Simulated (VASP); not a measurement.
Input of a VASP 6.6.1 run:

The input POSCAR:

```
CdS
1.0
    0.0000000000      2.9095882302      2.9095882302
    2.9095882302      0.0000000000      2.9095882302
    2.9095882302      2.9095882302      0.0000000000
Cd S
1 1
Direct
    0.0000000000      0.0000000000      0.0000000000
    0.2500000000      0.2500000000      0.2500000000
```

INCAR.step1

```
PREC = Accurate
ENCUT = 550
ISMEAR = 0
SIGMA = 0.02
LREAL = F
LASPH = T
NELM = 120
ISYM = 0
NBANDS = 16
GGA = PE
ALGO = Normal
EDIFF = 1E-5
LWAVE = T
LCHARG = F
GGA_COMPAT = F
```

File INCAR.step2:

```
PREC = Accurate
ENCUT = 550
EDIFF = 1E-6
ISMEAR = 0
SIGMA = 0.02
LREAL = F
LASPH = T
NELM = 120
ALGO = Normal
ISIF = 2
LWAVE = F
LCHARG = F
METAGGA = R2SCAN
LMIXTAU = T
ISYM = 0
NBANDS = 16
ISTART = 1
GGA_COMPAT = F
```

Contents of KPOINTS:

```
Automatic mesh
0
Gamma
  8 8 8
  0.5 0.5 0.5
```

Potentials or basis: VASP PAW PBE potentials, release 64 (Cd, S).

Launch:

```bash
$ cat potpaw_PBE.64/Cd/POTCAR potpaw_PBE.64/S/POTCAR > POTCAR
$ cp INCAR.step1 INCAR
$ mpirun -np 1 vasp_std > vasp.out
$ cp INCAR.step2 INCAR
$ mpirun -np 1 vasp_std > vasp.out
```

(1) Estimate the pressure.

(2) What does it give for the band gap on the k mesh?

Results:

(1) 2.3 GPa.

(2) 1.92 eV.

Caveat: the PAW data sets were made with another functional, which shifts forces and pressure a little; a shifted mesh leaves out Γ, where band edges can lie.

Cost: the r2SCAN single point behind this (2 atoms in its input) took 54 min of wall time on one MPI rank of virtual AMD Turin. The host was shared, so the time is rough.
